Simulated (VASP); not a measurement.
# NiSbW (P-62m) in VASP: further runs

Aim: see how the results for NiSbW move with the level of theory and the settings. Levels: PBE, LDA+U. Tasks: single point.

Everything below comes from runs of VASP 6.6.1. Logs are shortened: lines on timing, memory, paths and dates and some standing lists are left out, and cuts for length are marked.

## (1) The cell of the first run

It takes space group P-62m (No. 189, hexagonal). The conventional cell has a = 6.418 Å, b = 6.418 Å, c = 4.056 Å, α = 90.00°, β = 90.00°, γ = 120.00°. Within 3.2 Å of Ni (site symmetry m2m) lie 4 Sb at 2.45 to 2.59 Å and 2 Ni at 2.78 Å and 6 W at 2.96 to 3.08 Å. W (site symmetry m2m) has 5 Sb at 2.65 to 2.80 Å and 6 Ni at 2.96 to 3.08 Å and 4 W at 3.35 Å within 3.5 Å. Within 3.2 Å of Sb (site symmetry -6) lie 3 Ni at 2.45 Å and 6 W at 2.80 Å. Within 3.4 Å of Sb (site symmetry -62m) lie 6 Ni at 2.59 Å and 3 W at 2.65 Å.

## (2) Single point, PBE

Input file INCAR:

```
PREC = Accurate ; ENCUT = 600
EDIFF = 1E-6 ; ISMEAR = -1
SIGMA = 0.105 ; LREAL = False
LASPH = True ; NELM = 120
ALGO = Normal ; ISIF = 2
LWAVE = False ; LCHARG = False
GGA = PE ; NBANDS = 54
GGA_COMPAT = False
```

Input file KPOINTS:

```
Automatic mesh
0
Gamma
  3 3 5
```

Input file POSCAR:

```
NiSbW
1.0
    3.2090710000      5.5582680000      0.0000000000
   -3.2090710000      5.5582680000      0.0000000000
    0.0000000000      0.0000000000      4.0560990000
Ni W Sb
3 3 3
Direct
    0.2503400000      0.7496600000      0.0000000000
    0.7496600000      0.0000000000      0.0000000000
    0.0000000000      0.2503400000      0.0000000000
    0.5864700000      0.4135300000      0.5000000000
    0.4135300000      0.0000000000      0.5000000000
    0.0000000000      0.5864700000      0.5000000000
    0.3333300000      0.3333400000      0.0000000000
    0.6666700000      0.6666600000      0.0000000000
    0.0000000000      0.0000000000      0.5000000000
```

Potentials or basis: VASP PAW PBE potentials, release 64 (Ni, W_sv, Sb).

On the command line:

```
cat potpaw_PBE.64/Ni/POTCAR potpaw_PBE.64/W_sv/POTCAR potpaw_PBE.64/Sb/POTCAR > POTCAR
mpirun -np 1 vasp_std > vasp.out
```

OUTCAR:

```text
PREC = Accurate
   ENCUT = 600
   EDIFF = 1E-6
   ISMEAR = -1
   LREAL = False
   LASPH = True
   NELM = 120
   ISIF = 2
   GGA = PE

 ion  position               nearest neighbor table
   1  0.250  0.750  0.000-   7 2.45   8 2.45   9 2.59   9 2.59   3 2.78   2 2.78   4 2.96   4 2.96
                             5 3.08   6 3.08   5 3.08   6 3.08
   2  0.750  0.000  0.000-   8 2.45   7 2.45   9 2.59   9 2.59   3 2.78   1 2.78   5 2.96   5 2.96
                             4 3.08   4 3.08   6 3.08   6 3.08
   3  0.000  0.250  0.000-   8 2.45   7 2.45   9 2.59   9 2.59   2 2.78   1 2.78   6 2.96   6 2.96
                             4 3.08   4 3.08   5 3.08   5 3.08
   4  0.586  0.414  0.500-   9 2.65   8 2.80   8 2.80   7 2.80   7 2.80   1 2.96   1 2.96   2 3.08
                             3 3.08   2 3.08   3 3.08   5 3.35   6 3.35   5 3.35   6 3.35
   5  0.414  0.000  0.500-   9 2.65   7 2.80   7 2.80   8 2.80   8 2.80   2 2.96   2 2.96   1 3.08
                             1 3.08   3 3.08   3 3.08   4 3.35   4 3.35   6 3.35   6 3.35
   6  0.000  0.586  0.500-   9 2.65   7 2.80   7 2.80   8 2.80   8 2.80   3 2.96   3 2.96   1 3.08
                             1 3.08   2 3.08   2 3.08   4 3.35   4 3.35   5 3.35   5 3.35
   7  0.333  0.333  0.000-   1 2.45   3 2.45   2 2.45   6 2.80   6 2.80   4 2.80   4 2.80   5 2.80
                             5 2.80   8 3.71   8 3.71   8 3.71
   8  0.667  0.667  0.000-   3 2.45   1 2.45   2 2.45   4 2.80   4 2.80   6 2.80   6 2.80   5 2.80
                             5 2.80   7 3.71   7 3.71   7 3.71
   9  0.000  0.000  0.500-   2 2.59   3 2.59   2 2.59   3 2.59   1 2.59   1 2.59   6 2.65   5 2.65
                             4 2.65

  LATTYP: Found a hexagonal cell.
 ALAT       =     6.4181367890
 C/A-ratio  =     0.6319745330

  Lattice vectors:

 A1 = (   3.2090710000,  -5.5582680000,   0.0000000000)
 A2 = (   3.2090710000,   5.5582680000,   0.0000000000)
 A3 = (   0.0000000000,   0.0000000000,   4.0560990000)

Analysis of symmetry for initial positions (statically):
=====================================================================
 Subroutine PRICEL returns:
 Original cell was already a primitive cell.

 Routine SETGRP: Setting up the symmetry group for a
 hexagonal supercell.

 Subroutine GETGRP returns: Found  4 space group operations
 (whereof  4 operations were pure point group operations)
 out of a pool of 24 trial point group operations.

The static configuration has the point symmetry C_2v.

Analysis of symmetry for dynamics (positions and initial velocities):
=====================================================================
 Subroutine PRICEL returns:
 Original cell was already a primitive cell.

 Routine SETGRP: Setting up the symmetry group for a
 hexagonal supercell.

 Subroutine GETGRP returns: Found  4 space group operations
 (whereof  4 operations were pure point group operations)
 out of a pool of 24 trial point group operations.

The dynamic configuration has the point symmetry C_2v.

 Subroutine INISYM returns: Found  4 space group operations
 (whereof  4 operations are pure point group operations),
 and found     1 'primitive' translations

----------------------------------------------------------------------------------------

                                     Primitive cell

  volume of cell :     144.6963

  direct lattice vectors                    reciprocal lattice vectors
     3.209071000  5.558268000  0.000000000     0.155808332  0.089956080  0.000000000
    -3.209071000  5.558268000  0.000000000    -0.155808332  0.089956080  0.000000000
     0.000000000  0.000000000  4.056099000     0.000000000  0.000000000  0.246542306

  length of vectors
     6.418136789  6.418136789  4.056099000     0.179912014  0.179912014  0.246542306

  position of ions in fractional coordinates (direct lattice)
     0.250340000  0.749660000  0.000000000
     0.749660000  0.000000000  0.000000000
     0.000000000  0.250340000  0.000000000
     0.586470000  0.413530000  0.500000000
     0.413530000  0.000000000  0.500000000
     0.000000000  0.586470000  0.500000000
     0.333330000  0.333340000  0.000000000
     0.666670000  0.666660000  0.000000000
     0.000000000  0.000000000  0.500000000

  ion indices of the primitive-cell ions
   primitive index   ion index
                 1           1
                 2           2
                 3           3
                 4           4
                 5           5
                 6           6
                 7           7
                 8           8
                 9           9

----------------------------------------------------------------------------------------

 KPOINTS: Automatic mesh

Automatic generation of k-mesh.
 Grid dimensions read from file:
 generate k-points for:    3    3    5

 Generating k-lattice:

  Cartesian coordinates                     Fractional coordinates (reciprocal lattice)
     0.051936111  0.029985360  0.000000000     0.333333333  0.000000000  0.000000000
    -0.051936111  0.029985360  0.000000000     0.000000000  0.333333333  0.000000000
     0.000000000  0.000000000  0.049308461     0.000000000  0.000000000  0.200000000

  Length of vectors
     0.059970671  0.059970671  0.049308461

  Shift w.r.t. Gamma in fractional coordinates (k-lattice)
     0.000000000  0.000000000  0.000000000

 Subroutine IBZKPT returns following result:
 ===========================================

 Found     12 irreducible k-points:

 Following reciprocal coordinates:
            Coordinates               Weight
  0.000000  0.000000  0.000000      1.000000
  0.333333 -0.000000  0.000000      4.000000
 -0.000000  0.333333  0.000000      2.000000
 -0.333333  0.333333  0.000000      2.000000
  0.000000  0.000000  0.200000      2.000000
  0.333333 -0.000000  0.200000      8.000000
 -0.000000  0.333333  0.200000      4.000000
 -0.333333  0.333333  0.200000      4.000000
  0.000000  0.000000  0.400000      2.000000
  0.333333 -0.000000  0.400000      8.000000
 -0.000000  0.333333  0.400000      4.000000
 -0.333333  0.333333  0.400000      4.000000
   k-points           NKPTS =     12   k-points in BZ     NKDIM =     12   number of bands    NBANDS=     54
   number of dos      NEDOS =    301   number of ions     NIONS =      9
   total plane-waves  NPLWV =  93312
   dimension x,y,z NGX =    54 NGY =   54 NGZ =   32
   dimension x,y,z NGXF=   108 NGYF=  108 NGZF=   64
   ions per type =               3   3   3
   NGX,Y,Z   is equivalent  to a cutoff of  13.99, 13.99, 13.12 a.u.
   NGXF,Y,Z  is equivalent  to a cutoff of  27.97, 27.97, 26.23 a.u.
 SYSTEM =  unknown system
   PREC   = accura    normal or accurate (medium, high low for compatibility)
   ISTART =      0    job   : 0-new  1-cont  2-samecut
   ICHARG =      2    charge: 1-file 2-atom 10-const
   ISPIN  =      1    spin polarized calculation?
   LNONCOLLINEAR =      F non collinear calculations
   LSORBIT =      F    spin-orbit coupling
   LASPH  =      T    aspherical Exc in radial PAW
   ENCUT  =  600.0 eV  44.10 Ry    6.64 a.u.  12.82 12.82  8.10*2*pi/ulx,y,z
   NELM   =    120;   NELMIN=  2; NELMDL= -5     # of ELM steps
   EDIFF  = 0.1E-05   stopping-criterion for ELM
   LREAL  =      F    real-space projection
   EDIFFG = 0.1E-04   stopping-criterion for IOM
   NSW    =      0    number of steps for IOM
   IBRION =     -1    ionic relax: 0-MD 1-quasi-New 2-CG
   NFREE  =      0    steps in history (QN), initial steepest desc. (CG)
   ISIF   =      2    stress and relaxation
   ISYM   =      2    0-nonsym 1-usesym 2-fastsym
   POTIM  = 0.5000    time-step for ionic-motion
   TEBEG  =    0.0;   TEEND  =   0.0 temperature during run
   PSTRESS=    0.0 pullay stress
   NELECT =      87.0000    total number of electrons
   NUPDOWN=      -1.0000    fix difference up-down
   EMIN   =  10.00;   EMAX   =-10.00  energy-range for DOS
   EFERMI =   0.00;   METHOD = LEGACY
   ISMEAR =    -1;   SIGMA  =   0.10  broadening in eV -4-tet -1-fermi 0-gaus
   EFERMI_NEDOS =   21; number of points for ismear=-14 and -15
   IALGO  =     38    algorithm
   IMIX   =      4    mixing-type and parameters
     AMIX     =   0.40;   BMIX     =  1.00
     AMIX_MAG =   1.60;   BMIX_MAG =  1.00
  volume/ion in A,a.u.               =      16.08       108.50
  Fermi-wavevector in a.u.,A,eV,Ry     =   1.381748  2.611125 25.976612  1.909227
  Thomas-Fermi vector in A             =   2.506503
   LORBIT       =      0    0 simple, 1 ext, 2 COOP (PROOUT), +10 PAW based schemes
   GGA     = PE    functional components
   LHFCALC =     F    Hartree Fock is set to
   AEXX    =    0.0000 exact exchange contribution
   IVDW    =     0    specifies the selected vdW correction
   LEPSILON=     F    determine dielectric tensor
   LRPA    =     F    only Hartree local field effects (RPA)
 non-spin polarized calculation
  energy-cutoff  :      600.00
  volume of cell :      144.70
 maximum number of plane-waves:      4847
 NGX is ok and might be reduce to    54

 number of electron      87.0000010 magnetization

 Free energy of the ion-electron system (eV)
  ---------------------------------------------------
  ext. energy  EPLUGINS =         0.00000000
  ---------------------------------------------------
  free energy    TOTEN  =       -63.94366609 eV

  energy without entropy =      -63.70158002  energy(sigma->0) =      -63.82262306

 E-fermi :  11.1613     XC(G=0): -12.4700

 val. band max:       11.1185169172   @ k =  -0.0000   0.3333   0.4000
 cond. band min:      11.2086868549   @ k =  -0.0000   0.3333   0.2000
 fundamental gap:      0.0901699378
 Fermi energy:        11.1613347240

 k-point     1 :       0.0000    0.0000    0.0000
  band No.  band energies     occupation
      1     -63.0515      2.00000
      2     -63.0458      2.00000
      3     -63.0457      2.00000
      4     -27.4023      2.00000
      5     -27.3214      2.00000
      6     -27.2983      2.00000
[... 46 lines left out ...]
     53      15.3130      0.00000
     54      15.4291      0.00000
[... 625 lines left out ...]
     53      14.5330      0.00000
     54      14.5331      0.00000

------------------------ aborting loop because EDIFF is reached ----------------------------------------

  FORCE on cell =-STRESS in cart. coord.  units (eV):
  Direction    XX          YY          ZZ          XY          YZ          ZX
  --------------------------------------------------------------------------------------
  -------------------------------------------------------------------------------------
  Total        0.6261211      0.6259308      2.4184864     -0.0001636      0.0000000      0.0000000
  in kB        6.9328459      6.9307389     26.7791561     -0.0018118      0.0000000      0.0000000
  external PRESSURE =      13.5475803 kB  Pullay stress =       0.0000000 kB

 VOLUME and BASIS-vectors are now :
 -----------------------------------------------------------------------------
  energy-cutoff  :      600.00
  volume of cell :      144.70
      direct lattice vectors                 reciprocal lattice vectors
     3.209071000  5.558268000  0.000000000     0.155808332  0.089956080  0.000000000
    -3.209071000  5.558268000  0.000000000    -0.155808332  0.089956080  0.000000000
     0.000000000  0.000000000  4.056099000     0.000000000  0.000000000  0.246542306

 POSITION                                       TOTAL-FORCE (eV/Angst)
 -----------------------------------------------------------------------------------
     -1.60235      5.55827      0.00000        -0.349879      0.000295      0.000000
      2.40571      4.16681      0.00000         0.174726      0.302634      0.000000
     -0.80336      1.39146      0.00000         0.175195     -0.302856      0.000000
      0.55498      5.55827      2.02805        -1.050465     -0.000040      0.000000
      1.32705      2.29851      2.02805         0.525191      0.909657      0.000000
     -1.88202      3.25976      2.02805         0.525198     -0.909748      0.000000
     -0.00003      3.70553      0.00000         0.000590     -0.000369      0.000000
      0.00003      7.41101      0.00000        -0.000614      0.000326      0.000000
      0.00000      0.00000      2.02805         0.000059      0.000102      0.000000
 -----------------------------------------------------------------------------------
    total drift:                               -0.000052     -0.000020     -0.000000

  FREE ENERGIE OF THE ION-ELECTRON SYSTEM (eV)
  ---------------------------------------------------
  free  energy   TOTEN  =       -63.9436660949 eV

  energy  without entropy=      -63.7015800210  energy(sigma->0) =      -63.82262306
```

Wall time 3.2 min (1 thread of Intel Xeon 8481C, shared host); peak memory 0.35 GiB.

What came out:

```yaml
Free_energy: -63.9437 eV
Pressure: 1.4 GPa
Largest_force: 1.050 eV/Å
Band_gap_on_the_k_mesh: zero (an odd number of electrons rules out a gap without spin polarisation)
```

Forces on the atoms (eV/Å):
```
Ni  -0.350  0.000  0.000
Ni   0.175  0.303  0.000
Ni   0.175 -0.303  0.000
W   -1.050  0.000  0.000
W    0.525  0.910  0.000
W    0.525 -0.910  0.000
Sb   0.001  0.000  0.000
Sb  -0.001  0.000  0.000
Sb   0.000  0.000  0.000
```

Stress tensor (GPa, compression positive):
```
0.69 0.00 0.00
0.00 0.69 0.00
0.00 0.00 2.68
```

Caveat: the k points lie up to 0.38 Å⁻¹ apart, too coarse for converged energies and pressures of a metal; spin-orbit coupling is left out, which moves the levels of the heavy elements; forces of over 1 eV/Å act on the atoms, so gaps and moduli don't describe the material at rest. Spin polarisation is off, so any magnetic state and its effect on volume and gap are missing.

## (3) Single point, LDA+U

Input file INCAR:

```
SYSTEM = NiSbW
PREC = Accurate
ENCUT = 600
EDIFF = 1E-6
ISMEAR = -1
SIGMA = 0.105
LREAL = .FALSE.
LASPH = .TRUE.
NELM = 200
ALGO = Normal
ISIF = 2
LWAVE = .FALSE.
LCHARG = .FALSE.
LMAXMIX = 4
LDAU = .TRUE.
LDAUTYPE = 2
LDAUL = 2 -1 -1
LDAUU = 4 0 0
LDAUJ = 0 0 0
LDAUPRINT = 1
NBANDS = 54
GGA_COMPAT = .FALSE.
```

Input file KPOINTS:

```
regular mesh
0
G
  3 3 5
  0 0 0
```

POSCAR is that of step 2.

Potentials or basis: VASP PAW LDA potentials, release 64 (Ni, W_sv, Sb).

On the command line:

```
cat potpaw_LDA.64/Ni/POTCAR potpaw_LDA.64/W_sv/POTCAR potpaw_LDA.64/Sb/POTCAR > POTCAR
mpirun -np 1 vasp_std > vasp.out
```

Run time: 2.7 min. Hardware: 1 thread of Intel Xeon 8481C, shared host; peak memory 0.3 GiB.

It converged, with:

* Free energy: -66.1992 eV
* Pressure: -12.0 GPa
* Largest force: 1.011 eV/Å
* Band gap on the k mesh: zero (an odd number of electrons rules out a gap without spin polarisation)

Forces in eV/Å, atoms in the order of the input:
```
Ni  -0.214  0.000  0.000
Ni   0.107  0.185  0.000
Ni   0.107 -0.185  0.000
W   -1.011  0.000  0.000
W    0.506  0.876  0.000
W    0.505 -0.876  0.000
Sb   0.001  0.000  0.000
Sb  -0.001  0.000  0.000
Sb   0.000  0.000  0.000
```

Stress tensor (GPa, compression positive):
```
-12.54   0.00   0.00
  0.00 -12.54   0.00
  0.00   0.00 -10.97
```

Levels at points of the mesh, in eV from the Fermi level:
```csv
k point,band 40,band 41,band 42,band 43,band 44,band 45,band 46,band 47
"(0.00, 0.00, 0.00)",-0.95,-0.95,-0.91,-0.91,0.30,0.43,0.43,0.58
```

Eigenvalues of the final occupation matrices:
| site | spin | trace | eigenvalues |
| --- | --- | --- | --- |
| site 1 d | 1 | 4.38 | 0.84 0.85 0.88 0.89 0.91 |
| site 1 d | 2 | 4.38 | 0.84 0.85 0.88 0.89 0.91 |
| site 2 d | 1 | 4.38 | 0.84 0.85 0.88 0.89 0.91 |
| site 2 d | 2 | 4.38 | 0.84 0.85 0.88 0.89 0.91 |
| site 3 d | 1 | 4.38 | 0.84 0.85 0.88 0.89 0.91 |
| site 3 d | 2 | 4.38 | 0.84 0.85 0.88 0.89 0.91 |

Caveat: the k points lie up to 0.38 Å⁻¹ apart, too coarse for converged energies and pressures of a metal; spin-orbit coupling is left out, which moves the levels of the heavy elements; U without spin polarisation on a metal has little footing; the U is typed as a test and isn't derived for this compound; forces of over 1 eV/Å act on the atoms, so gaps and moduli don't describe the material at rest. Spin polarisation is off, so any magnetic state and its effect on volume and gap are missing.

The gap in the log of VASP goes by the Fermi energy; the results here count the filled bands.